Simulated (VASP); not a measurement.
MnO2, 6 atoms in the cell. Symmetry: P4_2/mnm, No. 136, tetragonal system. Conventional cell: a = 4.458 Å, b = 4.458 Å, c = 2.943 Å, α = 90.00°, β = 90.00°, γ = 90.00°. Mn (site symmetry mmm) has 6 O at 1.91 to 1.93 Å within 2.5 Å. O (site symmetry m2m) has 3 Mn at 1.91 to 1.93 Å and 1 O at 2.44 Å within 2.5 Å. 

```yaml
Program: VASP 6.6.1
Task: single point
Functional: PBE
Potentials_or_basis: VASP PAW PBE potentials, release 64 (Mn_sv, O)
Cutoff: 700 eV
k_mesh: 4 × 4 × 8
Occupations: gaussian, width 0.1 eV
Spin: collinear spin, ferromagnetic start
Starting_moments: "[2.91, 2.91, 0.0, 0.0, 0.0, 0.0] μB"
Hubbard_terms: Mn d U = 3.9 eV
Dipole_correction: no
Further_INCAR_settings: ALGO = Normal; EDIFF = 1e-06; NBANDS = 40
```

Potentials or basis: VASP PAW PBE potentials, release 64 (Mn_sv, O).

Run with:

```console
$ cat potpaw_PBE.64/Mn_sv/POTCAR potpaw_PBE.64/O/POTCAR > POTCAR
$ mpirun -np 1 vasp_std > vasp.out
```

Hardware: 1 thread of Intel(R) Xeon(R) Platinum 8259CL CPU @ 2.50GHz (Skylake/Cascade Lake), on a shared host.

**Question.** How long does it take, and how much memory?

**Answer.** Wall time 4.5 min on 1 thread of Intel(R) Xeon(R) Platinum 8259CL CPU @ 2.50GHz (Skylake/Cascade Lake), on a shared host, peak memory 0.33 GiB. Counts: scf iterations 17, k points 30.
